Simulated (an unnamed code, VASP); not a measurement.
**NiO in VASP and in the unnamed code**

Contents of POSCAR:

```
NiO
1.0
    0.0000000000      2.0813196100      2.0813196100
    2.0813196100      0.0000000000      2.0813196100
    2.0813196100      2.0813196100      0.0000000000
Ni O
1 1
Direct
    0.0000000000      0.0000000000      0.0000000000
    0.5000000000      0.5000000000      0.5000000000
```

File INCAR.step1:

```
SYSTEM = NiO
PREC = Accurate
ENCUT = 660
ISMEAR = -1
SIGMA = 0.1
LREAL = .FALSE.
LASPH = .TRUE.
NELM = 200
ISPIN = 2
MAGMOM = 2 0
LMAXMIX = 4
LDAU = .TRUE.
LDAUTYPE = 2
LDAUL = 2 -1
LDAUU = 6.75 0
LDAUJ = 0 0
NBANDS = 19
GGA = PE
ALGO = Normal
EDIFF = 1E-5
LWAVE = .TRUE.
LCHARG = .FALSE.
GGA_COMPAT = .FALSE.
```

Contents of INCAR.step2:

```
SYSTEM = NiO
PREC = Accurate
ENCUT = 660
EDIFF = 1E-6
ISMEAR = -1
SIGMA = 0.1
LREAL = .FALSE.
LASPH = .TRUE.
NELM = 200
ALGO = Normal
ISIF = 2
LWAVE = .FALSE.
LCHARG = .FALSE.
ISPIN = 2
MAGMOM = 2 0
LORBIT = 11
LMAXMIX = 4
LDAU = .TRUE.
LDAUTYPE = 2
LDAUL = 2 -1
LDAUU = 6.75 0
LDAUJ = 0 0
LDAUPRINT = 1
METAGGA = R2SCAN
LMIXTAU = .TRUE.
NBANDS = 19
ISTART = 1
GGA_COMPAT = .FALSE.
```

File KPOINTS:

```
regular mesh
0
G
  10 10 10
  0 0 0
```

Input for the unnamed code:

```yaml
crystal:
  lattice:
    - [0.0, 2.08131961, 2.08131961]
    - [2.08131961, 0.0, 2.08131961]
    - [2.08131961, 2.08131961, 0.0]
  atoms:
    - { symbol: Ni, position: [0.0, 0.0, 0.0], spin: 2.0 }
    - { symbol: O, position: [0.5, 0.5, 0.5] }
kpoints:
  mp_grid: { grid: [10, 10, 10], shift: [0, 0, 0] }
  band_path:
    path:
      - [0.0, 0.0, 0.0]
      - [0.5, 0.0, 0.5]
      - [0.625, 0.25, 0.625]
      - [0.375, 0.375, 0.75]
      - [0.0, 0.0, 0.0]
      - [0.5, 0.5, 0.5]
      - [0.5, 0.25, 0.75]
      - [0.5, 0.0, 0.5]
    npoints: 8
magnetization:
  spin_polarized: true
scf:
  occupations: { method: fermi_dirac }
  lower_state_search: "off"
  max_iter: 200
hamiltonian:
  pseudopotentials: { kind: paw }
  xc: r2scan
  hubbard:
    projectors: all-electron-ortho-atomic
    sites: [{ species: Ni, l: d, u_eff: 6.75 }]
basis:
  ecutwfc: 500
  fft_grid_basis: typed
output:
  forces: true
  stress: true
  eigenvalues: true
  bader: true
  populations: true
  elf: true
  write_potential: true
  volumetric_format: npy
  dos:
    e_range: [-12, 8]
    de: 0.05
    projected: { site_lists: { Ni: [Ni], O: [O] } }
checkpoint:
  read: saved_state
```

Alike in both runs: task single point; functional r2SCAN; k mesh 10 × 10 × 10; collinear spin; Hubbard terms Ni d U = 6.75 eV.

```csv
,VASP,unnamed code
version,VASP 6.6.1,unnamed code
potentials or method,"VASP PAW PBE potentials, release 64 (Ni, O), cutoff 660 eV",PAW plane waves
occupations,"fermi-dirac, width 0.1 eV",fermi-dirac
valence electrons in the cell,16,24
```

The unnamed code gave:

- pressure (GPa): 10.5
- net moment per atom (μB): 1.00
- size of the moment on the site where the two differ most (μB): 1.78

Question: Which values does VASP return?

Answer: Pressure (GPa): -1.7; net moment per atom (μB): 1.00; size of the moment on the site where the two differ most (μB): 1.90.

VASP's potentials were made for PBE, not for r2SCAN. Site moments also hang on the region over which each program counts them. The programs project onto different local orbitals, so the same U acts differently, and such runs can settle in different states. VASP's potentials hold 16 valence electrons a cell and the unnamed code's 24, so a difference there can come from the potentials and not from the codes. The unnamed code's warnings: stability check not made.
